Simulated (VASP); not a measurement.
Wanted: the native input for a VASP 6.6.1 run.

| Quantity | Value |
| --- | --- |
| Task | single point |
| Functional | LDA |
| Potentials or basis | VASP PAW LDA potentials, release 64 (Ti_sv, Al, C) |
| Cutoff | 600 eV |
| k mesh | 12 × 12 × 4 |
| Occupations | fermi-dirac, width 0.15 eV |
| Spin | no spin polarisation |
| Dipole correction | no |
| Further INCAR settings | ALGO = Normal; EDIFF = 1e-06; NBANDS = 41 |

The structure of Ti2AlC lies in POSCAR:

```
Ti2AlC
1.0
    3.0130052360      0.0000000000      0.0000000000
   -1.5065026180      2.6093390761      0.0000000000
    0.0000000000      0.0000000000     13.5233498379
Ti Al C
4 2 2
Direct
    0.3333333333      0.6666666667      0.0837077118
    0.6666666667      0.3333333333      0.5837077118
    0.6666666667      0.3333333333      0.9162922882
    0.3333333333      0.6666666667      0.4162922882
    0.3333333333      0.6666666667      0.7500000000
    0.6666666667      0.3333333333      0.2500000000
    0.0000000000      0.0000000000      0.0000000000
    0.0000000000      0.0000000000      0.5000000000
```

One way to write it, as run:

INCAR

```
SYSTEM = Ti2AlC
  PREC = Accurate
  ENCUT = 600
  EDIFF = 1E-6
  ISMEAR = -1
  SIGMA = 0.15
  LREAL = .False.
  LASPH = .True.
  NELM = 120
  ALGO = Normal
  ISIF = 2
  LWAVE = .False.
  LCHARG = .False.
  NBANDS = 41
  GGA_COMPAT = .False.
```

KPOINTS

```
Automatic mesh
0
Gamma
  12 12 4
  0 0 0
```

Potentials or basis: VASP PAW LDA potentials, release 64 (Ti_sv, Al, C).

The run is started by

```bash
$ cat potpaw_LDA.64/Ti_sv/POTCAR potpaw_LDA.64/Al/POTCAR potpaw_LDA.64/C/POTCAR > POTCAR
$ mpirun -np 1 vasp_std > vasp.out
```

Results of the run:

```json
{"Pressure": "0.3 GPa", "Largest force": "0.046 eV/Å", "Band gap on the k mesh": "zero (bands 31 and 32 overlap by 1.74 eV)"}
```

It took 7.6 min on 1 thread of Oxide Virtual Turin-like Processor, on a shared host, peak memory 0.33 GiB.
